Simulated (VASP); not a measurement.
# AgO (Cm) in VASP: single point with PBEsol

Aim: the single point of AgO with PBEsol.

Program: VASP 6.6.1. These are calculated values, not measurements. Logs are shortened: lines on timing, memory, paths and dates and some standing lists are left out, and cuts for length are marked.

## Step 1: The cell of the first run

The structure is monoclinic, space group Cm (No. 8). The conventional cell has a = 5.895 Å, b = 3.500 Å, c = 3.500 Å, α = 90.00°, β = 122.91°, γ = 90.00°. Within 2.8 Å of Ag (site symmetry m) lie 4 O at 2.12 to 2.17 Å. Within 2.8 Å of O (site symmetry m) lie 4 Ag at 2.12 to 2.17 Å.

## Step 2: Single point, PBEsol (shear of c along a, cell held: +6.0 %, then relaxed in part)

INCAR

```
PREC = Accurate ; ENCUT = 520
EDIFF = 1E-6 ; ISMEAR = 0
SIGMA = 0.1 ; LREAL = False
LASPH = True ; NELM = 60
ALGO = Normal ; ISIF = 2
LWAVE = False ; LCHARG = False
GGA = PS ; NBANDS = 25
```

KPOINTS

```
regular mesh
0
Gamma
  12 12 8
```

POSCAR

```
AgO
1.0
    2.4746679463      2.4746679463      0.0000000000
   -2.4746679463      2.4746679463      0.0000000000
    0.2099825383      0.2099825383      4.9493358926
Ag O
2 2
Direct
    0.0150553109      0.0000000000      0.0002608967
    0.5150553109      0.5000000000      0.5002608967
    0.4849446891      0.0000000000      0.2497391033
   -0.0150553109      0.5000000000      0.7497391033
```

Potentials or basis: VASP PAW PBE potentials, release 64 (Ag, O).

Run with:

```bash
cat potpaw_PBE.64/Ag/POTCAR potpaw_PBE.64/O/POTCAR > POTCAR
mpirun -np 1 vasp_std > vasp.out
```

OUTCAR:

```text
PREC = Accurate
   ENCUT = 520
   EDIFF = 1E-6
   ISMEAR = 0
   LREAL = False
   LASPH = True
   NELM = 60
   ISIF = 2
   GGA = PS

 ion  position               nearest neighbor table
   1  0.015  0.000  0.000-   3 2.12   4 2.15   4 2.15   3 2.17   2 3.43   2 3.43   2 3.43   2 3.43
                             2 3.58   2 3.58   2 3.58   2 3.58
   2  0.515  0.500  0.500-   4 2.12   3 2.15   3 2.15   4 2.17   1 3.43   1 3.43   1 3.43   1 3.43
                             1 3.58   1 3.58   1 3.58   1 3.58
   3  0.485  0.000  0.250-   1 2.12   2 2.15   2 2.15   1 2.17
   4  0.985  0.500  0.750-   2 2.12   1 2.15   1 2.15   2 2.17

  LATTYP: Found a simple monoclinic cell.
 ALAT       =     3.4997089720
 B/A-ratio  =     1.0000000000
 C/A-ratio  =     1.4167568599
 COS(beta)  =    -0.0598922907

  Lattice vectors:

 A1 = (   2.4746679463,   2.4746679463,   0.0000000000)
 A2 = (   2.4746679463,  -2.4746679463,   0.0000000000)
 A3 = (  -0.2099825383,  -0.2099825383,  -4.9493358926)

Analysis of symmetry for initial positions (statically):
=====================================================================
 Subroutine PRICEL returns following result:

  LATTYP: Found a base centered monoclinic cell.
 ALAT       =     5.8952121058
 B/A-ratio  =     0.5936527659
 C/A-ratio  =     0.5936527659
 COS(beta)  =    -0.5432796583

  Lattice vectors:

 A1 = (  -2.3696766772,   0.1049912691,   2.4746679463)
 A2 = (   0.1049912691,  -2.3696766772,   2.4746679463)
 A3 = (   2.4746679463,   2.4746679463,   0.0000000000)

   2 primitive cells build up your supercell.

 Routine SETGRP: Setting up the symmetry group for a
 simple monoclinic supercell.

 Subroutine GETGRP returns: Found  2 space group operations
 (whereof  2 operations were pure point group operations)
 out of a pool of  4 trial point group operations.

The static configuration has the point symmetry C_1h.

Analysis of symmetry for dynamics (positions and initial velocities):
=====================================================================
 Subroutine PRICEL returns following result:

  LATTYP: Found a base centered monoclinic cell.
 ALAT       =     5.8952121058
 B/A-ratio  =     0.5936527659
 C/A-ratio  =     0.5936527659
 COS(beta)  =    -0.5432796583

  Lattice vectors:

 A1 = (  -2.3696766772,   0.1049912691,   2.4746679463)
 A2 = (   0.1049912691,  -2.3696766772,   2.4746679463)
 A3 = (   2.4746679463,   2.4746679463,   0.0000000000)

   2 primitive cells build up your supercell.

 Routine SETGRP: Setting up the symmetry group for a
 simple monoclinic supercell.

 Subroutine GETGRP returns: Found  2 space group operations
 (whereof  2 operations were pure point group operations)
 out of a pool of  4 trial point group operations.

The dynamic configuration has the point symmetry C_1h.

 Subroutine INISYM returns: Found  2 space group operations
 (whereof  2 operations are pure point group operations),
 and found     2 'primitive' translations

----------------------------------------------------------------------------------------

                                     Primitive cell

  volume of cell :      30.3096

  direct lattice vectors                    reciprocal lattice vectors
    -2.369676677  0.104991269  2.474667946    -0.202047309  0.202047309  0.202047309
     0.104991269 -2.369676677  2.474667946     0.202047309 -0.202047309  0.202047309
     2.474667946  2.474667946  0.000000000     0.202047309  0.202047309  0.184903027

  length of vectors
     3.427881586  3.427881586  3.499708972     0.349956205  0.349956205  0.340345941

  position of ions in fractional coordinates (direct lattice)
     0.000260897  0.000260897  0.015316208
     0.249739103  0.249739103  0.734683792

  ion indices of the primitive-cell ions
   primitive index   ion index
                 1           1
                 2           3

----------------------------------------------------------------------------------------

 KPOINTS: regular mesh

Automatic generation of k-mesh.
 Grid dimensions read from file:
 generate k-points for:   12   12    8

 Generating k-lattice:

  Cartesian coordinates                     Fractional coordinates (reciprocal lattice)
     0.016837276  0.016837276 -0.001428690     0.083333333  0.000000000  0.000000000
    -0.016837276  0.016837276  0.000000000     0.000000000  0.083333333  0.000000000
     0.000000000  0.000000000  0.025255914     0.000000000  0.000000000  0.125000000

  Length of vectors
     0.023854326  0.023811504  0.025255914

  Shift w.r.t. Gamma in fractional coordinates (k-lattice)
     0.000000000  0.000000000  0.000000000

 Subroutine IBZKPT returns following result:
 ===========================================

 Found    350 irreducible k-points:

 Following reciprocal coordinates:
            Coordinates               Weight
  0.000000  0.000000  0.000000      1.000000
  0.083333  0.000000  0.000000      2.000000
  0.166667  0.000000  0.000000      2.000000
  0.250000  0.000000 -0.000000      2.000000
  0.333333  0.000000  0.000000      2.000000
  0.416667  0.000000  0.000000      2.000000
[... 16 lines left out ...]
  0.083333  0.250000  0.000000      4.000000
  0.166667  0.250000  0.000000      4.000000
 [... further k-points ...]
   k-points           NKPTS =    350   k-points in BZ     NKDIM =    350   number of bands    NBANDS=     25
   number of dos      NEDOS =    301   number of ions     NIONS =      4
   total plane-waves  NPLWV =  31360
   dimension x,y,z NGX =    28 NGY =   28 NGZ =   40
   dimension x,y,z NGXF=    56 NGYF=   56 NGZF=   80
   ions per type =               2   2
   NGX,Y,Z   is equivalent  to a cutoff of  13.30, 13.30, 13.41 a.u.
   NGXF,Y,Z  is equivalent  to a cutoff of  26.60, 26.60, 26.82 a.u.
 SYSTEM =  unknown system
   PREC   = accura    normal or accurate (medium, high low for compatibility)
   ISTART =      0    job   : 0-new  1-cont  2-samecut
   ICHARG =      2    charge: 1-file 2-atom 10-const
   ISPIN  =      1    spin polarized calculation?
   LNONCOLLINEAR =      F non collinear calculations
   LSORBIT =      F    spin-orbit coupling
   LASPH  =      T    aspherical Exc in radial PAW
   ENCUT  =  520.0 eV  38.22 Ry    6.18 a.u.   6.51  6.51  9.22*2*pi/ulx,y,z
   NELM   =     60;   NELMIN=  2; NELMDL= -5     # of ELM steps
   EDIFF  = 0.1E-05   stopping-criterion for ELM
   LREAL  =      F    real-space projection
   EDIFFG = 0.1E-04   stopping-criterion for IOM
   NSW    =      0    number of steps for IOM
   IBRION =     -1    ionic relax: 0-MD 1-quasi-New 2-CG
   NFREE  =      0    steps in history (QN), initial steepest desc. (CG)
   ISIF   =      2    stress and relaxation
   ISYM   =      2    0-nonsym 1-usesym 2-fastsym
   POTIM  = 0.5000    time-step for ionic-motion
   TEBEG  =    0.0;   TEEND  =   0.0 temperature during run
   PSTRESS=    0.0 pullay stress
   NELECT =      34.0000    total number of electrons
   NUPDOWN=      -1.0000    fix difference up-down
   EMIN   =  10.00;   EMAX   =-10.00  energy-range for DOS
   EFERMI =   0.00;   METHOD = LEGACY
   ISMEAR =     0;   SIGMA  =   0.10  broadening in eV -4-tet -1-fermi 0-gaus
   EFERMI_NEDOS =   21; number of points for ismear=-14 and -15
   IALGO  =     38    algorithm
   IMIX   =      4    mixing-type and parameters
     AMIX     =   0.40;   BMIX     =  1.00
     AMIX_MAG =   1.60;   BMIX_MAG =  1.00
  volume/ion in A,a.u.               =      15.15       102.27
  Fermi-wavevector in a.u.,A,eV,Ry     =   1.350095  2.551309 24.800094  1.822755
  Thomas-Fermi vector in A             =   2.477627
   LORBIT       =      0    0 simple, 1 ext, 2 COOP (PROOUT), +10 PAW based schemes
   GGA     = PS    functional components
   LHFCALC =     F    Hartree Fock is set to
   AEXX    =    0.0000 exact exchange contribution
   IVDW    =     0    specifies the selected vdW correction
   LEPSILON=     F    determine dielectric tensor
   LRPA    =     F    only Hartree local field effects (RPA)
 non-spin polarized calculation
 Gauss-broadening in eV      SIGMA  =   0.10
  energy-cutoff  :      520.00
  volume of cell :       60.62
 maximum number of plane-waves:      1652
 NGX is ok and might be reduce to    28
   NGX = 13   NGY = 13   NGZ = 19

 number of electron      33.9999999 magnetization

 Free energy of the ion-electron system (eV)
  ---------------------------------------------------
  ext. energy  EPLUGINS =         0.00000000
  ---------------------------------------------------
  free energy    TOTEN  =       -16.16829175 eV

  energy without entropy =      -16.14682383  energy(sigma->0) =      -16.15755779

 E-fermi :   3.7563     XC(G=0): -10.8333

 val. band max:        3.7552611275   @ k =   0.1667   0.4167  -0.0000
 cond. band min:       3.7570013233   @ k =   0.0833   0.3333   0.1250
 fundamental gap:      0.0017401958
 Fermi energy:         3.7563341549

 k-point     1 :       0.0000    0.0000    0.0000
  band No.  band energies     occupation
      1     -14.0147      2.00000
      2     -13.6057      2.00000
      3      -1.8788      2.00000
      4      -1.8552      2.00000
      5      -1.6478      2.00000
      6      -1.4615      2.00000
[... 17 lines left out ...]
     24      16.7820      0.00000
     25      17.0250      0.00000

 k-point     2 :       0.0833    0.0000    0.0000
  band No.  band energies     occupation
      1     -14.0004      2.00000
      2     -13.6061      2.00000
      3      -1.8496      2.00000
      4      -1.8362      2.00000
      5      -1.6305      2.00000
      6      -1.4572      2.00000
[... 17 lines left out ...]
     24      16.7835      0.00000
     25      17.2346      0.00000

 k-point     3 :       0.1667    0.0000    0.0000
  band No.  band energies     occupation
      1     -13.9599      2.00000
      2     -13.6084      2.00000
      3      -1.8364      2.00000
      4      -1.7260      2.00000
      5      -1.5804      2.00000
      6      -1.4283      2.00000
[... 552 lines left out ...]
 k-point    23 :       0.0833    0.2500    0.0000
  band No.  band energies     occupation
      1     -13.8899      2.00000
      2     -13.6149      2.00000
      3      -1.8035      2.00000
      4      -1.5712      2.00000
      5      -1.5418      2.00000
      6      -1.2936      2.00000
[... 17 lines left out ...]
     24      16.1457      0.00000
     25      16.2053      0.00000

 k-point    24 :       0.1667    0.2500    0.0000
  band No.  band energies     occupation
      1     -13.8566      2.00000
      2     -13.6116      2.00000
      3      -1.8730      2.00000
      4      -1.5017      2.00000
      5      -1.4394      2.00000
      6      -1.1861      2.00000
[... 17 lines left out ...]
     24      15.1926      0.00000
     25      16.3696      0.00000

 [... further k-points ...]

------------------------ aborting loop because EDIFF is reached ----------------------------------------

  FORCE on cell =-STRESS in cart. coord.  units (eV):
  Direction    XX          YY          ZZ          XY          YZ          ZX
  --------------------------------------------------------------------------------------
  -------------------------------------------------------------------------------------
  Total       -0.2167441     -0.2167441     -0.2315178      0.1491893     -0.0317983     -0.0317983
  in kB       -5.7285814     -5.7285814     -6.1190529      3.9430980     -0.8404330     -0.8404339
  external PRESSURE =      -5.8587386 kB  Pullay stress =       0.0000000 kB

 VOLUME and BASIS-vectors are now :
 -----------------------------------------------------------------------------
  energy-cutoff  :      520.00
  volume of cell :       60.62
      direct lattice vectors                 reciprocal lattice vectors
     2.474667946  2.474667946  0.000000000     0.202047309  0.202047309 -0.017144283
    -2.474667946  2.474667946  0.000000000    -0.202047309  0.202047309  0.000000000
     0.209982538  0.209982538  4.949335893     0.000000000  0.000000000  0.202047309

 POSITION                                       TOTAL-FORCE (eV/Angst)
 -----------------------------------------------------------------------------------
      0.03731      0.03731      0.00129        -0.003743     -0.003743     -0.007745
      0.14230      2.61697      2.47596        -0.003743     -0.003743     -0.007745
      1.25252      1.25252      1.23604         0.003743      0.003743      0.007745
      1.35751      3.83218      3.71071         0.003743      0.003743      0.007745
 -----------------------------------------------------------------------------------
    total drift:                                0.000472      0.000472     -0.000586

  FREE ENERGIE OF THE ION-ELECTRON SYSTEM (eV)
  ---------------------------------------------------
  free  energy   TOTEN  =       -16.1682917539 eV

  energy  without entropy=      -16.1468238289  energy(sigma->0) =      -16.15755779
```

Run time: 3.6 min. Hardware: 1 thread of Intel Xeon 6975P-C (Granite Rapids), shared host; peak memory 0.51 GiB.

What came out:

* Free energy: -16.1683 eV
* Pressure: -0.6 GPa
* Largest force: 0.009 eV/Å
* Band gap on the k mesh: zero (bands 17 and 18 overlap by 2.01 eV)

Forces in eV/Å, atoms in the order of the input:
```
Ag  -0.004 -0.004 -0.008
Ag  -0.004 -0.004 -0.008
O    0.004  0.004  0.008
O    0.004  0.004  0.008
```

Stress tensor (GPa, compression positive):
```
-0.57  0.39 -0.08
 0.39 -0.57 -0.08
-0.08 -0.08 -0.61
```

Caveat: the cell differs from its parent crystal (shear of c along a, cell held: +6.0 %, then relaxed in part); the PAW data sets were made with another functional, which shifts forces and pressure a little.
